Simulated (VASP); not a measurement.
Write the native input for VASP 6.6.1 that does the following.

```yaml
Task: relaxation of cell and atoms
Functional: LDA
Potentials_or_basis: VASP PAW LDA potentials, release 64 (La)
Cutoff: 600 eV
k_mesh: 16 × 16 × 9
Occupations: fermi-dirac, width 0.08 eV
Spin: no spin polarisation
Target_pressure: 170 GPa
Dipole_correction: no
Further_INCAR_settings: ALGO = Normal; EDIFF = 1e-07; IBRION = 2; EDIFFG = -0.005; NSW = 32; ISIF = 3
```

The structure of La lies in POSCAR:

```
La
1.0
    2.6671084872      0.0000000000      0.0000000000
   -1.3335542436      2.3097837046      0.0000000000
    0.0000000000      0.0000000000      4.4993465255
La
2
Direct
    0.3333333333      0.6666666667      0.2500000000
    0.6666666667      0.3333333333      0.7500000000
```

One way to write it, as run:

INCAR

```
ALGO = Normal ; EDIFF = 1E-7
EDIFFG = -0.005 ; ENCUT = 600
GGA = CA ; IBRION = 2
ISIF = 3 ; ISMEAR = -1
LASPH = T ; LCHARG = F
LREAL = F ; LWAVE = F
NELM = 80 ; NSW = 32
PREC = Accurate ; PSTRESS = 1700.0
SIGMA = 0.08
```

KPOINTS

```
k-points
0
Gamma
  16 16 9
```

Potentials or basis: VASP PAW LDA potentials, release 64 (La).

Command:

```sh
$ cat potpaw_LDA.64/La/POTCAR > POTCAR
$ mpirun -np 1 vasp_std > vasp.out
```

Results of the run:

* Relaxed volume: 13.85 Å³/atom
* Relaxed cell: a = 2.667 Å, b = 2.667 Å, c = 4.499 Å, α = 90.00°, β = 90.00°, γ = 120.00°
* Space group after relaxing (to 0.1 Å): P6_3/mmc (No. 194)
* Energy change on relaxing (the run minimises the enthalpy): +8.6 meV/atom
* Ionic steps: 3
* Pressure after relaxing: 170.0 GPa
* Band gap on the k mesh: zero (bands 11 and 12 overlap by 5.00 eV)

Caveat: the cell is relaxed towards a set pressure, so the run minimises the enthalpy, not the energy; spin-orbit coupling is left out, which moves the levels of the heavy elements.

Wall time 3.6 min on 1 thread of AMD EPYC 7R13 Processor (Zen 3), with other jobs on the host, peak memory 0.18 GiB.
